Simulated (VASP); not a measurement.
# Lu (Im-3m) in VASP: electric field gradients with PBE

Aim: the electric field gradients of Lu with PBE.

Program: VASP 6.6.1. These are calculated values, not measurements. Logs are shortened: lines on timing, memory, paths and dates and some standing lists are left out, and cuts for length are marked.

### Step 1. The cell of the first run

The structure is cubic, space group Im-3m (No. 229). The conventional cell has a = 3.900 Å, b = 3.900 Å, c = 3.900 Å, α = 90.00°, β = 90.00°, γ = 90.00°. Lu (site symmetry m-3m) has 14 Lu at 3.38 to 3.90 Å within 4.4 Å.

This isn't the form of Lu at room conditions, which is hcp.

### Step 2. Electric field gradients, PBE, non-collinear spin, zero start, spin-orbit coupling

Contents of INCAR:

```
PREC     = Accurate       # precision mode
ENCUT    = 520            # plane-wave cutoff, eV
EDIFF    = 1E-8           # SCF threshold, eV
ISMEAR   = -1             # smearing method
SIGMA    = 0.08           # smearing width, eV
LREAL    = False          # projectors in reciprocal space
LASPH    = True           # aspherical terms in the spheres
NELM     = 200            # most SCF steps
ALGO     = Normal         # electronic algorithm
ISIF     = 2              # what is computed and relaxed
LWAVE    = False          # write WAVECAR
LCHARG   = False          # write CHGCAR
MAGMOM   = 0 0 0          # initial moments
LORBIT   = 11             # projections on sites
LSORBIT  = True           # spin-orbit coupling
GGA_COMPAT= False        
LORBMOM  = True         
GGA      = PE             # functional
LEFG     = True         
NBANDS   = 36             # bands
```

Contents of KPOINTS:

```
regular mesh
0
Gamma
  15 15 15
```

Contents of POSCAR:

```
Lu
1.0
   -1.9499657094      1.9499657094      1.9499657094
    1.9499657094     -1.9499657094      1.9499657094
    1.9499657094      1.9499657094     -1.9499657094
Lu
1
Direct
    0.0000000000      0.0000000000      0.0000000000
```

Potentials or basis: VASP PAW PBE potentials, release 64 (Lu).

Command:

```bash
cat potpaw_PBE.64/Lu/POTCAR > POTCAR
mpirun -np 1 vasp_ncl > vasp.out
```

OUTCAR:

```text
PREC = Accurate
   ENCUT = 520
   EDIFF = 1E-8
   ISMEAR = -1
   LREAL = False
   LASPH = True
   NELM = 200
   ISIF = 2
   LORBIT = 11
   LSORBIT = True
   GGA = PE

 ion  position               nearest neighbor table
   1  0.000  0.000  0.000-

  LATTYP: Found a body centered cubic cell.
 ALAT       =     3.8999314188

  Lattice vectors:

 A1 = (  -1.9499657094,   1.9499657094,   1.9499657094)
 A2 = (   1.9499657094,  -1.9499657094,   1.9499657094)
 A3 = (   1.9499657094,   1.9499657094,  -1.9499657094)

Analysis of symmetry for initial positions (statically):
=====================================================================
 Subroutine PRICEL returns:
 Original cell was already a primitive cell.

 Routine SETGRP: Setting up the symmetry group for a
 body centered cubic supercell.

 Subroutine GETGRP returns: Found 48 space group operations
 (whereof 48 operations were pure point group operations)
 out of a pool of 48 trial point group operations.

The static configuration has the point symmetry O_h .

Analysis of symmetry for dynamics (positions and initial velocities):
=====================================================================
 Subroutine PRICEL returns:
 Original cell was already a primitive cell.

 Routine SETGRP: Setting up the symmetry group for a
 body centered cubic supercell.

 Subroutine GETGRP returns: Found 48 space group operations
 (whereof 48 operations were pure point group operations)
 out of a pool of 48 trial point group operations.

The dynamic configuration has the point symmetry O_h .

Analysis of structural, dynamic, and magnetic symmetry:
=====================================================================
 Subroutine PRICEL returns:
 Original cell was already a primitive cell.

 Routine SETGRP: Setting up the symmetry group for a
 body centered cubic supercell.

 Subroutine GETGRP returns: Found 48 space group operations
 (whereof 48 operations were pure point group operations)
 out of a pool of 48 trial point group operations.

The overall configuration has the point symmetry O_h .

 Subroutine INISYM returns: Found 48 space group operations
 (whereof 48 operations are pure point group operations),
 and found     1 'primitive' translations

----------------------------------------------------------------------------------------

                                     Primitive cell

  volume of cell :      29.6579

  direct lattice vectors                    reciprocal lattice vectors
    -1.949965709  1.949965709  1.949965709     0.000000000  0.256414765  0.256414765
     1.949965709 -1.949965709  1.949965709     0.256414765  0.000000000  0.256414765
     1.949965709  1.949965709 -1.949965709     0.256414765  0.256414765  0.000000000

  length of vectors
     3.377439682  3.377439682  3.377439682     0.362625239  0.362625239  0.362625239

  position of ions in fractional coordinates (direct lattice)
     0.000000000  0.000000000  0.000000000

  ion indices of the primitive-cell ions
   primitive index   ion index
                 1           1

----------------------------------------------------------------------------------------

 KPOINTS: regular mesh

Automatic generation of k-mesh.
 Grid dimensions read from file:
 generate k-points for:   15   15   15

 Generating k-lattice:

[... 94 lines left out ...]
 maximum number of plane-waves:      1622
 NGX is ok and might be reduce to    28
   NGX = 13   NGY = 13   NGZ = 13

 number of electron      25.0000000 magnetization       0.0000000      0.0000000      0.0000000

 number of electron      24.9999994 magnetization      -0.0000000     -0.0000000     -0.0000000

 number of electron      24.9999994 magnetization      -0.0000000      0.0000000      0.0000000

 number of electron      24.9999994 magnetization       0.0000000     -0.0000000     -0.0000000

 Free energy of the ion-electron system (eV)
  ---------------------------------------------------
  ext. energy  EPLUGINS =         0.00000000
  ---------------------------------------------------
  free energy    TOTEN  =        -5.13305578 eV

  energy without entropy =       -5.08718085  energy(sigma->0) =       -5.11011832

 E-fermi :   2.3016     XC(G=0): -10.5899

 val. band max:        2.2954943366   @ k =   0.3333   0.2667   0.0667
 cond. band min:       2.3136507649   @ k =   0.2667   0.2000   0.0000
 fundamental gap:      0.0181564283
 Fermi energy:         2.3016044457

 k-point     1 :       0.0000    0.0000    0.0000
  band No.  band energies     occupation
      1     -54.1874      1.00000
      2     -54.1874      1.00000
      3     -28.9424      1.00000
      4     -28.9424      1.00000
      5     -22.6009      1.00000
      6     -22.6009      1.00000
[... 925 lines left out ...]
     35      10.0537      0.00000
     36      10.0537      0.00000

 [... further k-points ...]

------------------------ aborting loop because EDIFF is reached ----------------------------------------

  FORCE on cell =-STRESS in cart. coord.  units (eV):
  Direction    XX          YY          ZZ          XY          YZ          ZX
  --------------------------------------------------------------------------------------
  -------------------------------------------------------------------------------------
  Total       -0.0587512     -0.0587512     -0.0587512      0.0000000     -0.0000000      0.0000000
  in kB       -3.1738485     -3.1738485     -3.1738485      0.0000000     -0.0000000      0.0000000
  external PRESSURE =      -3.1738485 kB  Pullay stress =       0.0000000 kB

 VOLUME and BASIS-vectors are now :
 -----------------------------------------------------------------------------
  energy-cutoff  :      520.00
  volume of cell :       29.66
      direct lattice vectors                 reciprocal lattice vectors
    -1.949965709  1.949965709  1.949965709     0.000000000  0.256414765  0.256414765
     1.949965709 -1.949965709  1.949965709     0.256414765  0.000000000  0.256414765
     1.949965709  1.949965709 -1.949965709     0.256414765  0.256414765  0.000000000

 POSITION                                       TOTAL-FORCE (eV/Angst)
 -----------------------------------------------------------------------------------
      0.00000      0.00000      0.00000         0.000000     -0.000000      0.000000
 -----------------------------------------------------------------------------------
    total drift:                               -0.000000     -0.000000     -0.000000

  FREE ENERGIE OF THE ION-ELECTRON SYSTEM (eV)
  ---------------------------------------------------
  free  energy   TOTEN  =        -5.1330557828 eV

  energy  without entropy=       -5.0871808473  energy(sigma->0) =       -5.11011832

 Electric field gradients (V/A^2)
---------------------------------------------------------------------
 ion       V_xx      V_yy      V_zz      V_xy      V_xz      V_yz
---------------------------------------------------------------------
   1      -0.000    -0.000    -0.000     0.002     0.002     0.002
---------------------------------------------------------------------

 Electric field gradients after diagonalization (V/A^2)
 (convention: |V_zz| > |V_xx| > |V_yy|)
----------------------------------------------------------------------
 ion       V_xx      V_yy      V_zz     asymmetry (V_yy - V_xx)/ V_zz
----------------------------------------------------------------------
   1      -0.002    -0.002     0.004       0.000
----------------------------------------------------------------------

           NMR quadrupolar parameters

 Cq : quadrupolar parameter    Cq=e*Q*V_zz/h
 eta: asymmetry parameters     (V_yy - V_xx)/ V_zz
 Q  : nuclear electric quadrupole moment in mb (millibarn)
----------------------------------------------------------------------
 ion       Cq(MHz)       eta       Q (mb)
----------------------------------------------------------------------
   1       0.000       0.000       1.000
----------------------------------------------------------------------

 orbital moment (x)

 # of ion     p       d       f       tot
 ------------------------------------------------
  1        -0.000  -0.000   0.000   0.000
 ------------------------------------------------
           -0.000  -0.000   0.000   0.000

 orbital moment (y)

 # of ion     p       d       f       tot
 ------------------------------------------------
  1        -0.000   0.000  -0.000  -0.000
 ------------------------------------------------
           -0.000   0.000  -0.000  -0.000

 orbital moment (z)

 # of ion     p       d       f       tot
 ------------------------------------------------
  1         0.000  -0.000   0.000  -0.000
 ------------------------------------------------
            0.000  -0.000   0.000  -0.000

 Spin-Orbit-Coupling matrix elements

 Ion:    1  E_soc:     -1.4454292
 l=   1
     0.0000000    -0.2330224    -0.2330224
    -0.2330224     0.0000000    -0.2330224
    -0.2330224    -0.2330224     0.0000000
 l=   2
     0.0000000     0.0001579     0.0000000     0.0001579    -0.0022188
     0.0001579     0.0000000    -0.0016641     0.0001579    -0.0005547
     0.0000000    -0.0016641     0.0000000    -0.0016641     0.0000000
     0.0001579     0.0001579    -0.0016641     0.0000000    -0.0005547
    -0.0022188    -0.0005547     0.0000000    -0.0005547     0.0000000
 l=   3
     0.0000000    -0.0006386     0.0000000     0.0000000     0.0000000    -0.0006127    -0.0037108
    -0.0006386     0.0000000    -0.0010644     0.0000000    -0.0010644    -0.0017030    -0.0006386
     0.0000000    -0.0010644     0.0000000    -0.0024690    -0.0004078    -0.0010370     0.0000000
     0.0000000     0.0000000    -0.0024690     0.0000000    -0.0024690     0.0000000     0.0000000
     0.0000000    -0.0010644    -0.0004078    -0.0024690     0.0000000    -0.0010370     0.0000000
    -0.0006127    -0.0017030    -0.0010370     0.0000000    -0.0010370     0.0000000    -0.0006127
    -0.0037108    -0.0006386     0.0000000     0.0000000     0.0000000    -0.0006127     0.0000000

 total charge

# of ion       s       p       d       f       tot
--------------------------------------------------
    1        2.347   6.058   0.749  13.955  23.110

 magnetization (x)

# of ion       s       p       d       f       tot
--------------------------------------------------
    1        0.000  -0.000   0.000  -0.000  -0.000

 magnetization (y)

# of ion       s       p       d       f       tot
--------------------------------------------------
    1        0.000  -0.000  -0.000   0.000  -0.000

 magnetization (z)

# of ion       s       p       d       f       tot
--------------------------------------------------
    1       -0.000   0.000   0.000  -0.000  -0.000
```

Wall time 8 min (1 thread of Intel Xeon 8259CL, shared host); peak memory 0.37 GiB.

Results:

- Free energy: -5.1331 eV
- Pressure: -0.3 GPa
- Net moment: 0.00 μB per cell
- Largest electric field gradient by atom: under 0.05 V/Å² on every atom
- Valence electrons inside the program's atomic spheres: Lu 23.11

Moments on the atoms (μB; x, y, z):
```
Lu  0.00 0.00 0.00
```
